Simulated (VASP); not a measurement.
# C (Fd-3m) in VASP: single point with LDA

Aim: the single point of C with LDA.

All numbers are computed with VASP 6.6.1; they aren't measurements. Logs are shortened: lines on timing, memory, paths and dates and some standing lists are left out, and cuts for length are marked.

### Step 1. The cell of the first run

Symmetry: Fd-3m, No. 227, cubic system. Conventional cell: a = 3.532 Å, b = 3.532 Å, c = 3.532 Å, α = 90.00°, β = 90.00°, γ = 90.00°. Within 2.0 Å of C (site symmetry -43m) lie 4 C at 1.53 Å.

### Step 2. Single point, LDA, non-collinear spin, zero start, spin-orbit coupling

File INCAR:

```
SYSTEM = C
PREC = Accurate
ENCUT = 600
EDIFF = 1E-6
ISMEAR = 0
SIGMA = 0.05
LREAL = .False.
LASPH = .True.
NELM = 200
ALGO = Normal
ISIF = 2
LWAVE = .False.
LCHARG = .False.
MAGMOM = 0 0 0 0 0 0
LORBIT = 11
LSORBIT = .True.
GGA_COMPAT = .False.
LORBMOM = .True.
GGA = CA
NBANDS = 20
```

File KPOINTS:

```
Automatic mesh
0
Gamma
  12 12 12
  0 0 0
```

File POSCAR:

```
C
1.0
    0.0000000000      1.7657701066      1.7657701066
    1.7657701066      0.0000000000      1.7657701066
    1.7657701066      1.7657701066      0.0000000000
C
2
Direct
    0.5000000000      0.5000000000      0.5000000000
    0.7500000000      0.7500000000      0.7500000000
```

Potentials or basis: VASP PAW LDA potentials, release 64 (C).

The run is started by

```console
> cat potpaw_LDA.64/C/POTCAR > POTCAR
> mpirun -np 1 vasp_ncl > vasp.out
```

OUTCAR:

```text
SYSTEM = C
   PREC = Accurate
   ENCUT = 600
   EDIFF = 1E-6
   ISMEAR = 0
   LREAL = .False.
   LASPH = .True.
   NELM = 200
   ISIF = 2
   LORBIT = 11
   LSORBIT = .True.
   GGA = CA

 ion  position               nearest neighbor table
   1  0.500  0.500  0.500-   2 1.53   2 1.53   2 1.53   2 1.53
   2  0.750  0.750  0.750-   1 1.53   1 1.53   1 1.53   1 1.53

  LATTYP: Found a face centered cubic cell.
 ALAT       =     3.5315402132

  Lattice vectors:

 A1 = (   0.0000000000,   1.7657701066,   1.7657701066)
 A2 = (   1.7657701066,   0.0000000000,   1.7657701066)
 A3 = (   1.7657701066,   1.7657701066,   0.0000000000)

Analysis of symmetry for initial positions (statically):
=====================================================================
 Subroutine PRICEL returns:
 Original cell was already a primitive cell.

 Routine SETGRP: Setting up the symmetry group for a
 face centered cubic supercell.

 Subroutine GETGRP returns: Found 48 space group operations
 (whereof 24 operations were pure point group operations)
 out of a pool of 48 trial point group operations.

The static configuration has the point symmetry T_d .
 The point group associated with its full space group is O_h .

Analysis of symmetry for dynamics (positions and initial velocities):
=====================================================================
 Subroutine PRICEL returns:
 Original cell was already a primitive cell.

 Routine SETGRP: Setting up the symmetry group for a
 face centered cubic supercell.

 Subroutine GETGRP returns: Found 48 space group operations
 (whereof 24 operations were pure point group operations)
 out of a pool of 48 trial point group operations.

The dynamic configuration has the point symmetry T_d .
 The point group associated with its full space group is O_h .

Analysis of structural, dynamic, and magnetic symmetry:
=====================================================================
 Subroutine PRICEL returns:
 Original cell was already a primitive cell.

 Routine SETGRP: Setting up the symmetry group for a
 face centered cubic supercell.

 Subroutine GETGRP returns: Found 48 space group operations
 (whereof 24 operations were pure point group operations)
 out of a pool of 48 trial point group operations.

The overall configuration has the point symmetry T_d .
 The point group associated with its full space group is O_h .

 Subroutine INISYM returns: Found 48 space group operations
 (whereof 24 operations are pure point group operations),
 and found     1 'primitive' translations

----------------------------------------------------------------------------------------

                                     Primitive cell

  volume of cell :      11.0111

  direct lattice vectors                    reciprocal lattice vectors
     0.000000000  1.765770107  1.765770107    -0.283162569  0.283162569  0.283162569
     1.765770107  0.000000000  1.765770107     0.283162569 -0.283162569  0.283162569
     1.765770107  1.765770107  0.000000000     0.283162569  0.283162569 -0.283162569

  length of vectors
     2.497176033  2.497176033  2.497176033     0.490451957  0.490451957  0.490451957

  position of ions in fractional coordinates (direct lattice)
     0.500000000  0.500000000  0.500000000
     0.750000000  0.750000000  0.750000000

  ion indices of the primitive-cell ions
   primitive index   ion index
                 1           1
                 2           2

----------------------------------------------------------------------------------------

 KPOINTS: Automatic mesh

Automatic generation of k-mesh.
 Grid dimensions read from file:
 generate k-points for:   12   12   12

 Generating k-lattice:

  Cartesian coordinates                     Fractional coordinates (reciprocal lattice)
    -0.023596881  0.023596881  0.023596881     0.083333333  0.000000000  0.000000000
     0.023596881 -0.023596881  0.023596881     0.000000000  0.083333333  0.000000000
     0.023596881  0.023596881 -0.023596881     0.000000000  0.000000000  0.083333333
[... 95 lines left out ...]

 number of electron       7.9999998 magnetization       0.0000000     -0.0000000     -0.0000000

 number of electron       7.9999998 magnetization      -0.0000000      0.0000000      0.0000000

 Free energy of the ion-electron system (eV)
  ---------------------------------------------------
  ext. energy  EPLUGINS =         0.00000000
  ---------------------------------------------------
  free energy    TOTEN  =       -20.25207581 eV

  energy without entropy =      -20.25207581  energy(sigma->0) =      -20.25207581

 E-fermi :  10.4714     XC(G=0): -13.6440

 val. band max:       10.1668758469   @ k =   0.0000   0.0000   0.0000
 cond. band min:      14.3600294570   @ k =   0.3333   0.3333   0.0000
 fundamental gap:      4.1931536101
 Fermi energy:        10.4713606734

 k-point     1 :       0.0000    0.0000    0.0000
  band No.  band energies     occupation
      1     -11.5561      1.00000
      2     -11.5561      1.00000
      3      10.1530      1.00000
      4      10.1530      1.00000
      5      10.1669      1.00000
      6      10.1669      1.00000
[... 541 lines left out ...]
     19      34.6641      0.00000
     20      34.9196      0.00000

 [... further k-points ...]

------------------------ aborting loop because EDIFF is reached ----------------------------------------

  FORCE on cell =-STRESS in cart. coord.  units (eV):
  Direction    XX          YY          ZZ          XY          YZ          ZX
  --------------------------------------------------------------------------------------
  -------------------------------------------------------------------------------------
  Total        0.0619466      0.0619466      0.0619466     -0.0000000      0.0000000      0.0000000
  in kB        9.0135499      9.0135499      9.0135499     -0.0000000      0.0000000      0.0000000
  external PRESSURE =       9.0135499 kB  Pullay stress =       0.0000000 kB

 VOLUME and BASIS-vectors are now :
 -----------------------------------------------------------------------------
  energy-cutoff  :      600.00
  volume of cell :       11.01
      direct lattice vectors                 reciprocal lattice vectors
     0.000000000  1.765770107  1.765770107    -0.283162569  0.283162569  0.283162569
     1.765770107  0.000000000  1.765770107     0.283162569 -0.283162569  0.283162569
     1.765770107  1.765770107  0.000000000     0.283162569  0.283162569 -0.283162569

 POSITION                                       TOTAL-FORCE (eV/Angst)
 -----------------------------------------------------------------------------------
      1.76577      1.76577      1.76577        -0.000000     -0.000000     -0.000000
      2.64866      2.64866      2.64866         0.000000      0.000000      0.000000
 -----------------------------------------------------------------------------------
    total drift:                                0.000000     -0.000000     -0.000000

  FREE ENERGIE OF THE ION-ELECTRON SYSTEM (eV)
  ---------------------------------------------------
  free  energy   TOTEN  =       -20.2520758063 eV

  energy  without entropy=      -20.2520758063  energy(sigma->0) =      -20.25207581

 orbital moment (x)

 # of ion     p       tot
 --------------------------------
  1         0.000   0.000
  2         0.000   0.000
 --------------------------------
            0.000   0.000

 orbital moment (y)

 # of ion     p       tot
 --------------------------------
  1         0.000   0.000
  2         0.000   0.000
 --------------------------------
            0.000   0.000

 orbital moment (z)

 # of ion     p       tot
 --------------------------------
  1        -0.000  -0.000
  2        -0.000  -0.000
 --------------------------------
           -0.000  -0.000

 Spin-Orbit-Coupling matrix elements

 Ion:    1  E_soc:     -0.0000138
 l=   1
     0.0000000    -0.0000023    -0.0000023
    -0.0000023     0.0000000    -0.0000023
    -0.0000023    -0.0000023     0.0000000
 l=   2
     0.0000000     0.0000000     0.0000000     0.0000000     0.0000000
     0.0000000     0.0000000     0.0000000     0.0000000     0.0000000
     0.0000000     0.0000000     0.0000000     0.0000000     0.0000000
     0.0000000     0.0000000     0.0000000     0.0000000     0.0000000
     0.0000000     0.0000000     0.0000000     0.0000000     0.0000000
 l=   3
     0.0000000     0.0000000     0.0000000     0.0000000     0.0000000     0.0000000     0.0000000
     0.0000000     0.0000000     0.0000000     0.0000000     0.0000000     0.0000000     0.0000000
     0.0000000     0.0000000     0.0000000     0.0000000     0.0000000     0.0000000     0.0000000
     0.0000000     0.0000000     0.0000000     0.0000000     0.0000000     0.0000000     0.0000000
     0.0000000     0.0000000     0.0000000     0.0000000     0.0000000     0.0000000     0.0000000
     0.0000000     0.0000000     0.0000000     0.0000000     0.0000000     0.0000000     0.0000000
     0.0000000     0.0000000     0.0000000     0.0000000     0.0000000     0.0000000     0.0000000

 Ion:    2  E_soc:     -0.0000138
 l=   1
     0.0000000    -0.0000023    -0.0000023
    -0.0000023     0.0000000    -0.0000023
    -0.0000023    -0.0000023     0.0000000
 l=   2
     0.0000000     0.0000000     0.0000000     0.0000000     0.0000000
     0.0000000     0.0000000     0.0000000     0.0000000     0.0000000
     0.0000000     0.0000000     0.0000000     0.0000000     0.0000000
     0.0000000     0.0000000     0.0000000     0.0000000     0.0000000
     0.0000000     0.0000000     0.0000000     0.0000000     0.0000000
 l=   3
     0.0000000     0.0000000     0.0000000     0.0000000     0.0000000     0.0000000     0.0000000
     0.0000000     0.0000000     0.0000000     0.0000000     0.0000000     0.0000000     0.0000000
     0.0000000     0.0000000     0.0000000     0.0000000     0.0000000     0.0000000     0.0000000
     0.0000000     0.0000000     0.0000000     0.0000000     0.0000000     0.0000000     0.0000000
     0.0000000     0.0000000     0.0000000     0.0000000     0.0000000     0.0000000     0.0000000
     0.0000000     0.0000000     0.0000000     0.0000000     0.0000000     0.0000000     0.0000000
     0.0000000     0.0000000     0.0000000     0.0000000     0.0000000     0.0000000     0.0000000

 total charge

# of ion       s       p       d       tot
------------------------------------------
    1        0.822   1.786   0.000   2.608
    2        0.822   1.786   0.000   2.608
--------------------------------------------------
tot          1.644   3.572   0.000   5.215

 magnetization (x)

# of ion       s       p       d       tot
------------------------------------------
    1        0.000   0.000   0.000   0.000
    2       -0.000   0.000   0.000   0.000
--------------------------------------------------
tot         -0.000   0.000   0.000   0.000

 magnetization (y)

# of ion       s       p       d       tot
------------------------------------------
    1        0.000  -0.000   0.000   0.000
    2        0.000  -0.000   0.000   0.000
--------------------------------------------------
tot          0.000  -0.000   0.000   0.000

 magnetization (z)

# of ion       s       p       d       tot
------------------------------------------
    1        0.000  -0.000   0.000  -0.000
    2        0.000  -0.000   0.000  -0.000
--------------------------------------------------
tot          0.000  -0.000   0.000  -0.000
```

It took 27 s on 1 thread of Intel Xeon 8481C, shared host; peak memory 0.15 GiB.

Results:

* Free energy: -20.2521 eV
* Pressure: 0.9 GPa
* Net moment: 0.00 μB per cell
* Valence electrons inside the program's atomic spheres: C 2.61

Moments on the atoms (μB; x, y, z):
```
C   0.00 0.00 0.00
C   0.00 0.00 0.00
```
